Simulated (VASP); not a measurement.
HfN:

```
Hf N
1.0
     3.19047    0.00000    0.00000
     1.59523    2.76302    0.00000
     1.59523    0.92101    2.60500
Hf N
1 1
Direct
  0.00000 0.00000 0.00000
  0.50000 0.50000 0.50000
```

| Item | Value |
| --- | --- |
| Program | VASP 6.6.1 |
| Task | relaxation of cell and atoms |
| Functional | RPBE |
| Potentials or basis | VASP PAW PBE potentials, release 64 (Hf_pv, N) |
| Cutoff | 600 eV |
| k mesh | 12 × 12 × 12 |
| Occupations | fermi-dirac, width 0.1 eV |
| Spin | no spin polarisation |

At the start: pressure 8.7 GPa; volume 11.48 Å³/atom.

Problem. Where does the relaxation end?

Solution. Over 3 steps the energy falls by 9.7 meV/atom and the volume is 11.86 Å³/atom (+3.3 %); space group Fm-3m (No. 225, to 0.1 Å) before and after.

The path:
```csv
step,energy change (eV),largest force (eV/Å),pressure (GPa),volume (Å³)
1,0.0000,0.0000,8.69,22.96
2,0.0398,0.0000,-12.92,25.10
3,-0.0194,0.0000,-0.12,23.72
```

Final structure:
```xyz
2
Lattice="3.2249 0.0000 0.0000 1.6124 2.7928 0.0000 1.6124 0.9309 2.6331" Properties=species:S:1:pos:R:3 pbc="T T T"
Hf    1.6124    0.9309    2.6331
N     3.2249    1.8619    1.3166
```

Caveat: the PAW data sets were made with another functional, which shifts forces and pressure a little; an odd number of electrons without spin polarisation forces a metal; a magnetic or distorted state may lie lower.

Timing: the RPBE cell relaxation behind this (2 atoms in its input) took 33 s of wall time on one MPI rank of Intel Xeon 8481C. The command was `mpirun -np 1 vasp_std > vasp.out`. The host was shared with other jobs, which can slow a run.
